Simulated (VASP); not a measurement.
# Ga2GeTeSe (Cmmm) in VASP: further runs, part 2 of 2

VASP 6.6.1.

### 5 Single point, PBE

This run uses another cell than the first one, of 35.93 Å³/atom.

Input file INCAR:

```
SYSTEM = Ga2GeTeSe
PREC = Accurate
ENCUT = 520
EDIFF = 1E-7
ISMEAR = 0
SIGMA = 0.1
LREAL = .False.
LASPH = .True.
NELM = 100
ALGO = Normal
ISIF = 2
LWAVE = .False.
LCHARG = .False.
GGA = PE
NBANDS = 34
```

Input file KPOINTS:

```
Automatic mesh
0
Gamma
  8 8 8
  0 0 0
```

Input file POSCAR:

```
Ga2GeTeSe
1.0
    2.7841120516     -5.7678373645      0.0000000000
    2.7841120516      5.7678373645      0.0000000000
    0.0000000000      0.0000000000      5.5931378864
Ga Ge Te Se
2 1 1 1
Direct
    0.2638293482      0.7361706518      0.5000000000
    0.7361706518      0.2638293482      0.5000000000
    0.0000000000      0.0000000000      0.0000000000
    0.0000000000      0.0000000000      0.5000000000
    0.5000000000      0.5000000000      0.5000000000
```

Potentials or basis: VASP PAW PBE potentials, release 64 (Ga_d, Ge_d, Te, Se).

Run with:

```console
cat potpaw_PBE.64/Ga_d/POTCAR potpaw_PBE.64/Ge_d/POTCAR potpaw_PBE.64/Te/POTCAR potpaw_PBE.64/Se/POTCAR > POTCAR
mpirun -np 1 vasp_std > vasp.out
```

OUTCAR:

```text
SYSTEM = Ga2GeTeSe
   PREC = Accurate
   ENCUT = 520
   EDIFF = 1E-7
   ISMEAR = 0
   LREAL = .False.
   LASPH = .True.
   NELM = 100
   ISIF = 2
   GGA = PE

 ion  position               nearest neighbor table
   1  0.264  0.736  0.500-   5 2.72   2 2.80   2 2.80   4 3.04
   2  0.736  0.264  0.500-   5 2.72   1 2.80   1 2.80   4 3.04
   3  0.000  0.000  0.000-   4 2.80   4 2.80
   4  0.000  0.000  0.500-   5 2.78   5 2.78   3 2.80   3 2.80   1 3.04   2 3.04
   5  0.500  0.500  0.500-   1 2.72   2 2.72   4 2.78   4 2.78

  LATTYP: Found a base centered orthorhombic cell.
 ALAT       =     5.5682241032
[... 1091 lines left out ...]
  -------------------------------------------------------------------------------------
  Total       -0.0056969      0.0885939     -0.0187148      0.0000000      0.0000000      0.0000000
  in kB       -0.0508118      0.7901859     -0.1669209      0.0000000      0.0000000      0.0000000
  external PRESSURE =       0.1908177 kB  Pullay stress =       0.0000000 kB

 VOLUME and BASIS-vectors are now :
 -----------------------------------------------------------------------------
  energy-cutoff  :      520.00
  volume of cell :      179.63
      direct lattice vectors                 reciprocal lattice vectors
     2.784112052 -5.767837365  0.000000000     0.179590473 -0.086687604  0.000000000
     2.784112052  5.767837365  0.000000000     0.179590473  0.086687604  0.000000000
     0.000000000  0.000000000  5.593137886     0.000000000  0.000000000  0.178790514

 POSITION                                       TOTAL-FORCE (eV/Angst)
 -----------------------------------------------------------------------------------
      2.78411      2.72439      2.79657         0.000000      0.009076     -0.000000
      2.78411     -2.72439      2.79657         0.000000     -0.009076      0.000000
      0.00000      0.00000      0.00000         0.000000      0.000000      0.000000
      0.00000      0.00000      2.79657         0.000000      0.000000      0.000000
      2.78411      0.00000      2.79657         0.000000      0.000000      0.000000
 -----------------------------------------------------------------------------------
    total drift:                                0.000000      0.000000      0.000000

  FREE ENERGIE OF THE ION-ELECTRON SYSTEM (eV)
  ---------------------------------------------------
  free  energy   TOTEN  =       -14.6734580794 eV

  energy  without entropy=      -14.6569351407  energy(sigma->0) =      -14.66519661
```

OSZICAR:

```text
N       E                     dE             d eps       ncg     rms          rms(c)
DAV:   1     0.415762035993E+03    0.41576E+03   -0.24369E+04  8126   0.225E+03
DAV:   2     0.577777238443E+02   -0.35798E+03   -0.34615E+03  7566   0.610E+02
DAV:   3    -0.107661743559E+02   -0.68544E+02   -0.67189E+02  8964   0.171E+02
DAV:   4    -0.148863636099E+02   -0.41202E+01   -0.40850E+01  8100   0.453E+01
DAV:   5    -0.150304044742E+02   -0.14404E+00   -0.14384E+00  9488   0.829E+00    0.962E+00
DAV:   6    -0.147076361827E+02    0.32277E+00   -0.12798E+00  9086   0.623E+00    0.523E+00
DAV:   7    -0.146812636817E+02    0.26373E-01   -0.27611E-01  8294   0.275E+00    0.261E+00
DAV:   8    -0.146730994571E+02    0.81642E-02   -0.53290E-02  9326   0.122E+00    0.476E-01
DAV:   9    -0.146729804868E+02    0.11897E-03   -0.66608E-03  8492   0.584E-01    0.244E-01
DAV:  10    -0.146732576450E+02   -0.27716E-03   -0.10816E-03  8172   0.177E-01    0.789E-02
DAV:  11    -0.146734022462E+02   -0.14460E-03   -0.18848E-04  9044   0.679E-02    0.236E-02
DAV:  12    -0.146734378434E+02   -0.35597E-04   -0.35789E-05  8144   0.390E-02    0.836E-03
DAV:  13    -0.146734551327E+02   -0.17289E-04   -0.24041E-05  8214   0.178E-02    0.315E-03
DAV:  14    -0.146734574084E+02   -0.22757E-05   -0.29139E-06  8126   0.698E-03    0.183E-03
DAV:  15    -0.146734580767E+02   -0.66833E-06   -0.14626E-06  6996   0.415E-03    0.718E-04
DAV:  16    -0.146734580794E+02   -0.26748E-08   -0.60409E-08  6072   0.122E-03
   1 F= -.14673458E+02 E0= -.14665197E+02  d E =-.165229E-01
```

stdout:

```text
POSCAR found type information on POSCAR GaGeTeSe
 POSCAR found :  4 types and       5 ions
 scaLAPACK will be used
 LDA part: xc-table for (Slater+PW92), standard interpolation
 POSCAR, INCAR and KPOINTS ok, starting setup
 FFT: planning ... GRIDC
 FFT: planning ... GRID_SOFT
 FFT: planning ... GRID
 WAVECAR not read
 entering main loop
```

Wall time 5.8 min (1 thread of Intel Xeon 6975P-C (Granite Rapids), shared host); peak memory 0.8 GiB.

What came out:

| Item | Value |
| --- | --- |
| Free energy | -14.6735 eV |
| Pressure | 0.0 GPa |
| Largest force | 0.009 eV/Å |
| Band gap on the k mesh | zero (bands 26 and 27 overlap by 1.38 eV) |

Forces on the atoms (eV/Å):
```
Ga   0.000  0.009  0.000
Ga   0.000 -0.009  0.000
Ge   0.000  0.000  0.000
Te   0.000  0.000  0.000
Se   0.000  0.000  0.000
```

Levels at points of the mesh, in eV from the Fermi level:
| k point | band 22 | band 23 | band 24 | band 25 | band 26 | band 27 | band 28 | band 29 | band 30 | band 31 |
| --- | --- | --- | --- | --- | --- | --- | --- | --- | --- | --- |
| (0.00, 0.00, 0.00) | -4.90 | -3.99 | -1.49 | -1.36 | 0.64 | 0.68 | 1.18 | 1.95 | 3.66 | 3.70 |
| (0.50, 0.00, 0.00) | -2.28 | -2.27 | -2.24 | -1.72 | -1.56 | 0.47 | 0.87 | 1.78 | 1.82 | 3.77 |
| (0.50, 0.50, 0.00) | -2.38 | -2.18 | -1.51 | -1.28 | -0.66 | 0.23 | 0.55 | 0.61 | 1.12 | 4.03 |
| (0.00, 0.00, 0.50) | -3.84 | -2.41 | -1.30 | -0.23 | -0.05 | 0.17 | 0.34 | 1.05 | 1.82 | 3.16 |
| (0.50, 0.00, 0.50) | -2.24 | -2.00 | -1.73 | -1.29 | -0.63 | -0.22 | 0.89 | 0.90 | 1.32 | 2.46 |
| (0.50, 0.50, 0.50) | -2.26 | -2.15 | -1.55 | -1.06 | -0.60 | -0.13 | 0.13 | 1.02 | 1.33 | 1.90 |

Caveat: spin-orbit coupling is left out, which moves the levels of the heavy elements.

### 6 Overview

| task | cell | k mesh | cutoff (eV) | gap on the mesh (eV) | pressure (GPa) | largest force (eV/Å) |
| --- | --- | --- | --- | --- | --- | --- |
| single point | a = 6.481, b = 6.481, c = 5.559 Å, angles 90.0, 90.0, 128.9°, 5 atoms, atomic positions A | 4 × 4 × 4 | 520 | none | 0.0 | 0.03 |
| single point | a = 5.027, b = 5.027, c = 5.342 Å, angles 90.0, 90.0, 108.4°, 5 atoms, atomic positions B | 4 × 4 × 4 | 520 | none | 41.8 | 14.48 |
| relaxation of cell and atoms | relaxed from a = 5.027, b = 5.027, c = 5.342 Å, angles 90.0, 90.0, 108.4°, 5 atoms, atomic positions B | 4 × 4 × 4 | 600 | none | 0.0 | 0.01 |
| single point | a = 6.405, b = 6.405, c = 5.593 Å, angles 90.0, 90.0, 128.5°, 5 atoms, atomic positions C | 8 × 8 × 8 | 520 | none | 0.0 | 0.01 |

Alike in all rows: level PBE; potentials or basis VASP PAW PBE potentials, release 64 (Ga_d, Ge_d, Te, Se); no spin polarisation; smearing gaussian 0.1 eV.

Caveats: spin-orbit coupling is left out, which moves the levels of the heavy elements; the stress differs along the axes, from 7 to 110 GPa (at least some runs); forces of over 1 eV/Å act on the atoms, so gaps and moduli don't describe the material at rest (at least some runs); the volume moved by over 15 % at a fixed basis, so the end points are rough (at least some runs).

Absolute energies hang on the potentials; compare differences alone.
